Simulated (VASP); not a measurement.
Runs of VASP 6.6.1 on PaSb. The structure is that of space group Pm-3m (No. 221), or close to it. The cells are those of the table. 

```tsv
cell	k mesh	gap on the mesh (eV)	pressure (GPa)	moment (μB)
a = 3.665 Å, 2 atoms	8 × 8 × 8	none	0.1	0.00
a = 4.007 Å, 2 atoms	6 × 6 × 6	none	-14.4	1.66
a = 3.867 Å, 2 atoms	8 × 8 × 8	none	(a)	0.93
a = 3.641 Å, 2 atoms	8 × 8 × 8	none	2.4	0.00
a = 3.807 Å, 2 atoms	6 × 6 × 6	none	(b)	0.00
```

Alike in all rows: task single point; level PBEsol; potentials or basis VASP PAW PBE potentials, release 64 (Pa, Sb); spin collinear; cutoff (eV) 520; smearing gaussian 0.05 eV.

Task: Fill in the values left out.

Result: (a) -11.8; (b) -10.1.

Caveats: the PAW data sets were made with another functional, which shifts forces and pressure a little; spin-orbit coupling is left out, which moves the levels of the heavy elements; the cell stands under tension (at least some runs).

A k mesh can miss the band edges, and the runs leave out spin-orbit coupling on Pa, Sb.

A gap of «none» marks levels without a gap at the run's occupations.

Time and hardware: 5 timed runs behind this (PBEsol single point; inputs of 2 atoms) took 49 s to 1.7 min of wall time each (median 58 s), on one MPI rank of Intel Xeon Platinum 8375C (Ice Lake) or Intel Xeon Platinum 8488C (Sapphire Rapids). Launch command: `mpirun -np 1 vasp_std > vasp.out`. The hosts were shared, so the times are rough.
